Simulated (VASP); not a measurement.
# ScCdC4N4 (P-43m) in VASP: single point with PBE

Aim: the single point of ScCdC4N4 with PBE.

Program: VASP 6.6.1. These are calculated values, not measurements. Logs are shortened: lines on timing, memory, paths and dates and some standing lists are left out, and cuts for length are marked.

## 1. The cell of the first run

The structure is cubic, space group P-43m (No. 215). The conventional cell has a = 6.506 Å, b = 6.506 Å, c = 6.506 Å, α = 90.00°, β = 90.00°, γ = 90.00°. Within 3.0 Å of Sc (site symmetry -43m) lie 4 C at 2.28 Å. Cd (site symmetry -43m) has 4 N at 2.19 Å within 2.9 Å. Within 1.6 Å of C (site symmetry 3m) lie 1 N at 1.17 Å. Within 1.6 Å of N (site symmetry 3m) lie 1 C at 1.17 Å.

## 2. Single point, PBE, collinear spin

INCAR reads:

```
PREC = Accurate
ENCUT = 520
EDIFF = 1E-7
ISMEAR = 0
SIGMA = 0.1
LREAL = F
LASPH = T
NELM = 150
ALGO = Fast
ISIF = 2
LWAVE = F
LCHARG = F
ISPIN = 2
MAGMOM = 0.44 0 0 0 0 0 0 0 0 0
LORBIT = 11
LMAXMIX = 4
GGA = PE
NBANDS = 44
```

KPOINTS reads:

```
Automatic mesh
0
Gamma
  6 6 6
```

POSCAR reads:

```
ScCdC4N4
1.0
    6.5062731151      0.0000000000      0.0000000000
    0.0000000000      6.5062731151      0.0000000000
    0.0000000000      0.0000000000      6.5062731151
Sc Cd C N
1 1 4 4
Direct
    0.0000000000      0.0000000000      0.0000000000
    0.5000000000      0.5000000000      0.5000000000
    0.2021900441      0.2021900441      0.2021900441
    0.2021900441      0.7978099559      0.7978099559
    0.7978099559      0.2021900441      0.7978099559
    0.7978099559      0.7978099559      0.2021900441
    0.3060173393      0.3060173393      0.3060173393
    0.3060173393      0.6939826607      0.6939826607
    0.6939826607      0.3060173393      0.6939826607
    0.6939826607      0.6939826607      0.3060173393
```

Potentials or basis: VASP PAW PBE potentials, release 64 (Sc_sv, Cd, C, N).

Started as:

```bash
cat potpaw_PBE.64/Sc_sv/POTCAR potpaw_PBE.64/Cd/POTCAR potpaw_PBE.64/C/POTCAR potpaw_PBE.64/N/POTCAR > POTCAR
mpirun -np 1 vasp_std > vasp.out
```

OUTCAR:

```text
PREC = Accurate
   ENCUT = 520
   EDIFF = 1E-7
   ISMEAR = 0
   LREAL = F
   LASPH = T
   NELM = 150
   ISIF = 2
   ISPIN = 2
   LORBIT = 11
   GGA = PE

 ion  position               nearest neighbor table
   1  0.000  0.000  0.000-   3 2.28   4 2.28   5 2.28   6 2.28
   2  0.500  0.500  0.500-   7 2.19   8 2.19   9 2.19  10 2.19
   3  0.202  0.202  0.202-   7 1.17   1 2.28
   4  0.202  0.798  0.798-   8 1.17   1 2.28
   5  0.798  0.202  0.798-   9 1.17   1 2.28
   6  0.798  0.798  0.202-  10 1.17   1 2.28
   7  0.306  0.306  0.306-   3 1.17   2 2.19
   8  0.306  0.694  0.694-   4 1.17   2 2.19
   9  0.694  0.306  0.694-   5 1.17   2 2.19
  10  0.694  0.694  0.306-   6 1.17   2 2.19

  LATTYP: Found a simple cubic cell.
 ALAT       =     6.5062731151

  Lattice vectors:

 A1 = (   6.5062731151,   0.0000000000,   0.0000000000)
 A2 = (   0.0000000000,   6.5062731151,   0.0000000000)
 A3 = (   0.0000000000,   0.0000000000,   6.5062731151)

Analysis of symmetry for initial positions (statically):
=====================================================================
 Subroutine PRICEL returns:
 Original cell was already a primitive cell.

 Routine SETGRP: Setting up the symmetry group for a
 simple cubic supercell.

 Subroutine GETGRP returns: Found 24 space group operations
 (whereof 24 operations were pure point group operations)
 out of a pool of 48 trial point group operations.

The static configuration has the point symmetry T_d .

Analysis of symmetry for dynamics (positions and initial velocities):
=====================================================================
 Subroutine PRICEL returns:
 Original cell was already a primitive cell.

 Routine SETGRP: Setting up the symmetry group for a
 simple cubic supercell.

 Subroutine GETGRP returns: Found 24 space group operations
 (whereof 24 operations were pure point group operations)
 out of a pool of 48 trial point group operations.

The dynamic configuration has the point symmetry T_d .

Analysis of structural, dynamic, and magnetic symmetry:
=====================================================================
 Subroutine PRICEL returns:
 Original cell was already a primitive cell.

 Routine SETGRP: Setting up the symmetry group for a
 simple cubic supercell.

 Subroutine GETGRP returns: Found 24 space group operations
 (whereof 24 operations were pure point group operations)
 out of a pool of 48 trial point group operations.

The overall configuration has the point symmetry T_d .

 Subroutine INISYM returns: Found 24 space group operations
 (whereof 24 operations are pure point group operations),
 and found     1 'primitive' translations

----------------------------------------------------------------------------------------

                                     Primitive cell

  volume of cell :     275.4209

  direct lattice vectors                    reciprocal lattice vectors
     6.506273115  0.000000000  0.000000000     0.153697821  0.000000000  0.000000000
     0.000000000  6.506273115  0.000000000     0.000000000  0.153697821  0.000000000
     0.000000000  0.000000000  6.506273115     0.000000000  0.000000000  0.153697821

  length of vectors
     6.506273115  6.506273115  6.506273115     0.153697821  0.153697821  0.153697821

  position of ions in fractional coordinates (direct lattice)
     0.000000000  0.000000000  0.000000000
     0.500000000  0.500000000  0.500000000
     0.202190044  0.202190044  0.202190044
     0.202190044  0.797809956  0.797809956
     0.797809956  0.202190044  0.797809956
     0.797809956  0.797809956  0.202190044
     0.306017339  0.306017339  0.306017339
     0.306017339  0.693982661  0.693982661
     0.693982661  0.306017339  0.693982661
     0.693982661  0.693982661  0.306017339

  ion indices of the primitive-cell ions
   primitive index   ion index
                 1           1
                 2           2
                 3           3
                 4           4
                 5           5
                 6           6
                 7           7
                 8           8
                 9           9
                10          10

----------------------------------------------------------------------------------------

 KPOINTS: Automatic mesh

Automatic generation of k-mesh.
 Grid dimensions read from file:
 generate k-points for:    6    6    6

 Generating k-lattice:

  Cartesian coordinates                     Fractional coordinates (reciprocal lattice)
     0.025616303  0.000000000  0.000000000     0.166666667  0.000000000  0.000000000
     0.000000000  0.025616303  0.000000000     0.000000000  0.166666667  0.000000000
     0.000000000  0.000000000  0.025616303     0.000000000  0.000000000  0.166666667

  Length of vectors
     0.025616303  0.025616303  0.025616303

  Shift w.r.t. Gamma in fractional coordinates (k-lattice)
     0.000000000  0.000000000  0.000000000

 Subroutine IBZKPT returns following result:
 ===========================================

 Found     20 irreducible k-points:

 Following reciprocal coordinates:
            Coordinates               Weight
  0.000000  0.000000  0.000000      1.000000
  0.166667  0.000000  0.000000      6.000000
  0.333333  0.000000  0.000000      6.000000
  0.500000  0.000000  0.000000      3.000000
  0.166667  0.166667  0.000000     12.000000
  0.333333  0.166667  0.000000     24.000000
[... 12 lines left out ...]
  0.500000  0.500000  0.333333      6.000000
  0.500000  0.500000  0.500000      1.000000
   k-points           NKPTS =     20   k-points in BZ     NKDIM =     20   number of bands    NBANDS=     44
   number of dos      NEDOS =    301   number of ions     NIONS =     10
   total plane-waves  NPLWV = 110592
   dimension x,y,z NGX =    48 NGY =   48 NGZ =   48
   dimension x,y,z NGXF=    96 NGYF=   96 NGZF=   96
   ions per type =               1   1   4   4
   NGX,Y,Z   is equivalent  to a cutoff of  12.26, 12.26, 12.26 a.u.
   NGXF,Y,Z  is equivalent  to a cutoff of  24.53, 24.53, 24.53 a.u.
 SYSTEM =  unknown system
   PREC   = accura    normal or accurate (medium, high low for compatibility)
   ISTART =      0    job   : 0-new  1-cont  2-samecut
   ICHARG =      2    charge: 1-file 2-atom 10-const
   ISPIN  =      2    spin polarized calculation?
   LNONCOLLINEAR =      F non collinear calculations
   LSORBIT =      F    spin-orbit coupling
   LASPH  =      T    aspherical Exc in radial PAW
   ENCUT  =  520.0 eV  38.22 Ry    6.18 a.u.  12.10 12.10 12.10*2*pi/ulx,y,z
   NELM   =    150;   NELMIN=  2; NELMDL= -5     # of ELM steps
   EDIFF  = 0.1E-06   stopping-criterion for ELM
   LREAL  =      F    real-space projection
   EDIFFG = 0.1E-05   stopping-criterion for IOM
   NSW    =      0    number of steps for IOM
   IBRION =     -1    ionic relax: 0-MD 1-quasi-New 2-CG
   NFREE  =      0    steps in history (QN), initial steepest desc. (CG)
   ISIF   =      2    stress and relaxation
   ISYM   =      2    0-nonsym 1-usesym 2-fastsym
   POTIM  = 0.5000    time-step for ionic-motion
   TEBEG  =    0.0;   TEEND  =   0.0 temperature during run
   PSTRESS=    0.0 pullay stress
   NELECT =      59.0000    total number of electrons
   NUPDOWN=      -1.0000    fix difference up-down
   EMIN   =  10.00;   EMAX   =-10.00  energy-range for DOS
   EFERMI =   0.00;   METHOD = LEGACY
   ISMEAR =     0;   SIGMA  =   0.10  broadening in eV -4-tet -1-fermi 0-gaus
   EFERMI_NEDOS =   21; number of points for ismear=-14 and -15
   IALGO  =     68    algorithm
   IMIX   =      4    mixing-type and parameters
     AMIX     =   0.40;   BMIX     =  1.00
     AMIX_MAG =   1.60;   BMIX_MAG =  1.00
  volume/ion in A,a.u.               =      27.54       185.86
  Fermi-wavevector in a.u.,A,eV,Ry     =   0.979550  1.851081 13.055034  0.959518
  Thomas-Fermi vector in A             =   2.110412
   LORBIT       =     11    0 simple, 1 ext, 2 COOP (PROOUT), +10 PAW based schemes
   GGA     = PE    functional components
   LHFCALC =     F    Hartree Fock is set to
   AEXX    =    0.0000 exact exchange contribution
   IVDW    =     0    specifies the selected vdW correction
   LEPSILON=     F    determine dielectric tensor
   LRPA    =     F    only Hartree local field effects (RPA)
 spin polarized calculation
 RMM-DIIS sequential band-by-band and
 Gauss-broadening in eV      SIGMA  =   0.10
  energy-cutoff  :      520.00
  volume of cell :      275.42
 maximum number of plane-waves:      7464
   NGX = 25   NGY = 25   NGZ = 25

 number of electron      58.9999981 magnetization       1.0000114

 Free energy of the ion-electron system (eV)
  ---------------------------------------------------
  ext. energy  EPLUGINS =         0.00000000
  ---------------------------------------------------
  free energy    TOTEN  =       -74.71981852 eV

  energy without entropy =      -74.66679347  energy(sigma->0) =      -74.69330600

 E-fermi :   0.0268     XC(G=0):  -6.2239

 val. band max:        0.0232457301   @ k =   0.0000   0.0000   0.0000
 cond. band min:       0.0278403441   @ k =   0.3333   0.1667   0.1667
 fundamental gap:      0.0045946140
 Fermi energy:         0.0267542445

 spin component 1

 k-point     1 :       0.0000    0.0000    0.0000
  band No.  band energies     occupation
      1     -50.5511      1.00000
      2     -29.2239      1.00000
      3     -29.2239      1.00000
      4     -29.2239      1.00000
      5     -19.3969      1.00000
      6     -19.3479      1.00000
[... 869 lines left out ...]
     40       3.5067      0.00000
     41       3.5151      0.00000
 Fermi energy:         0.0267542445

 spin component 2

 k-point     1 :       0.0000    0.0000    0.0000
  band No.  band energies     occupation
      1     -50.0709      1.00000
      2     -28.7316      1.00000
      3     -28.7316      1.00000
      4     -28.7316      1.00000
      5     -19.3644      1.00000
      6     -19.3156      1.00000
[... 869 lines left out ...]
     40       3.6252      0.00000
     41       3.6667      0.00000
 [bands above 41 left out]

------------------------ aborting loop because EDIFF is reached ----------------------------------------

  FORCE on cell =-STRESS in cart. coord.  units (eV):
  Direction    XX          YY          ZZ          XY          YZ          ZX
  --------------------------------------------------------------------------------------
  -------------------------------------------------------------------------------------
  Total        0.7583441      0.7583441      0.7583441      0.0000000      0.0000000      0.0000000
  in kB        4.4114367      4.4114367      4.4114367      0.0000000      0.0000000      0.0000000
  external PRESSURE =       4.4114367 kB  Pullay stress =       0.0000000 kB

 VOLUME and BASIS-vectors are now :
 -----------------------------------------------------------------------------
  energy-cutoff  :      520.00
  volume of cell :      275.42
      direct lattice vectors                 reciprocal lattice vectors
     6.506273115  0.000000000  0.000000000     0.153697821  0.000000000  0.000000000
     0.000000000  6.506273115  0.000000000     0.000000000  0.153697821  0.000000000
     0.000000000  0.000000000  6.506273115     0.000000000  0.000000000  0.153697821

 POSITION                                       TOTAL-FORCE (eV/Angst)
 -----------------------------------------------------------------------------------
      0.00000      0.00000      0.00000         0.000000      0.000000     -0.000000
      3.25314      3.25314      3.25314         0.000000      0.000000     -0.000000
      1.31550      1.31550      1.31550        -0.213136     -0.213136     -0.213136
      1.31550      5.19077      5.19077        -0.213136      0.213136      0.213136
      5.19077      1.31550      5.19077         0.213136     -0.213136      0.213136
      5.19077      5.19077      1.31550         0.213136      0.213136     -0.213136
      1.99103      1.99103      1.99103         0.185840      0.185840      0.185840
      1.99103      4.51524      4.51524         0.185840     -0.185840     -0.185840
      4.51524      1.99103      4.51524        -0.185840      0.185840     -0.185840
      4.51524      4.51524      1.99103        -0.185840     -0.185840      0.185840
 -----------------------------------------------------------------------------------
    total drift:                               -0.000000     -0.000000     -0.000000

  FREE ENERGIE OF THE ION-ELECTRON SYSTEM (eV)
  ---------------------------------------------------
  free  energy   TOTEN  =       -74.7198185225 eV

  energy  without entropy=      -74.6667934708  energy(sigma->0) =      -74.69330600

 total charge

# of ion       s       p       d       tot
------------------------------------------
    1        2.194   6.136   1.084   9.414
    2        0.322   0.324   9.612  10.257
    3        0.969   1.616   0.000   2.585
    4        0.969   1.616   0.000   2.585
    5        0.969   1.616   0.000   2.585
    6        0.969   1.616   0.000   2.585
    7        1.301   2.579   0.000   3.880
    8        1.301   2.579   0.000   3.880
    9        1.301   2.579   0.000   3.880
   10        1.301   2.579   0.000   3.880
--------------------------------------------------
tot         11.595  23.240  10.696  45.531

 magnetization (x)

# of ion       s       p       d       tot
------------------------------------------
    1        0.006   0.005   0.542   0.552
    2       -0.001   0.000   0.003   0.002
    3       -0.003   0.002   0.000  -0.000
    4       -0.003   0.002   0.000  -0.000
    5       -0.003   0.002   0.000  -0.000
    6       -0.003   0.002   0.000  -0.000
    7        0.001   0.029   0.000   0.030
    8        0.001   0.029   0.000   0.030
    9        0.001   0.029   0.000   0.030
   10        0.001   0.029   0.000   0.030
--------------------------------------------------
tot         -0.002   0.131   0.545   0.674
```

It took 19 min on 1 thread of Oxide Virtual Turin-like, shared host; peak memory 0.6 GiB.

What came out:

```
Free energy                                           : -74.7198 eV
Pressure                                              : 0.4 GPa
Largest force                                         : 0.369 eV/Å
Band gap on the k mesh                                : zero (filled and empty bands overlap)
Net moment                                            : 1.00 μB per cell
Site moments                                          : Sc +0.55; Cd +0.00; C -0.00; N +0.03 μB
Valence electrons inside the program's atomic spheres : Sc 9.41; Cd 10.26; C 2.58; N 3.88
```

Forces in eV/Å, atoms in the order of the input:
```
Sc   0.000  0.000  0.000
Cd   0.000  0.000  0.000
C   -0.213 -0.213 -0.213
C   -0.213  0.213  0.213
C    0.213 -0.213  0.213
C    0.213  0.213 -0.213
N    0.186  0.186  0.186
N    0.186 -0.186 -0.186
N   -0.186  0.186 -0.186
N   -0.186 -0.186  0.186
```
